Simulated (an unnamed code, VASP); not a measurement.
Ti2Mo3: VASP beside the unnamed code

INCAR

```
PREC     = Accurate       # precision mode
ENCUT    = 400            # plane-wave cutoff, eV
EDIFF    = 1E-6           # SCF threshold, eV
ISMEAR   = -1             # smearing method
SIGMA    = 0.05           # smearing width, eV
LREAL    = F              # projectors in reciprocal space
LASPH    = T              # aspherical terms in the spheres
NELM     = 120            # most SCF steps
ALGO     = Normal         # electronic algorithm
ISIF     = 2              # what is computed and relaxed
LWAVE    = F              # write WAVECAR
LCHARG   = T              # write CHGCAR
GGA      = PE             # functional
LELF     = T              # ELF
LVHAR    = T            
NBANDS   = 41             # bands
GGA_COMPAT= F            
NELMDL   = -8
```

The input KPOINTS:

```
Automatic mesh
0
Gamma
  10 10 1
```

The input POSCAR:

```
Ti2Mo3
1.0
    2.8479936316      0.0000000000      0.0000000000
   -1.0646527624      2.6415113517      0.0000000000
    0.0000000000      0.0000000000     23.5014430068
Mo Ti
3 2
Direct
    0.0000000000      0.0000000000      0.3191293402
    0.0000000000      0.0000000000      0.5000000000
    0.0000000000      0.0000000000      0.6808706598
    0.5000000000      0.5000000000      0.4095646701
    0.5000000000      0.5000000000      0.5904353299
```

input.yaml

```yaml
crystal:
  lattice:
    - [2.8479936316, 0.0, 0.0]
    - [-1.0646527624, 2.6415113517, 0.0]
    - [0.0, 0.0, 23.5014430068]
  atoms:
    - { symbol: Mo, position: [0.0, 0.0, 0.3191293402] }
    - { symbol: Ti, position: [0.5, 0.5, 0.4095646701] }
    - { symbol: Mo, position: [0.0, 0.0, 0.5] }
    - { symbol: Ti, position: [0.5, 0.5, 0.5904353299] }
    - { symbol: Mo, position: [0.0, 0.0, 0.6808706598] }
kpoints:
  mp_grid: { grid: [10, 10, 1] }
scf:
  occupations: { method: fermi_dirac, width: 0.05 }
hamiltonian:
  xc: pbe
  pseudopotentials: { kind: all_electron, lapw: { basis_error: 0.002 } }
output:
  forces: true
  stress: true
  eigenvalues: true
```

Alike in both runs: task single point; functional PBE; k mesh 10 × 10 × 1; occupations fermi-dirac, width 0.05 eV; no spin polarisation.

```csv
,VASP,unnamed code
version,VASP 6.6.1,unnamed code
potentials or method,"VASP PAW PBE potentials, release 64 (Mo_sv, Ti_sv), cutoff 400 eV","all-electron LAPW, scalar-relativistic"
```

```csv
,VASP,unnamed code,unnamed code less VASP
gap on the k mesh at the Fermi level (eV),none,none,-
rms of the force components (eV/Å),0.104,0.107,+0.0033
```

A gap of «none» marks a metal or a gap that the smearing closes. The unnamed code ran all-electron here, and VASP with PAW potentials.

Run times:

- unnamed code: 27 s of wall time on 8 threads of an Intel Xeon at 2.5 GHz (Skylake/Cascade Lake), started by `dft run input.yaml --threads 8 --pin off --max-ram 28672MiB --backend cpu --events-out ev --progress --plain --runs-dir out`.

Each time is that of a single run on a shared host, so it is rough. A time includes anything else that the run computed. The unnamed code was a development build.
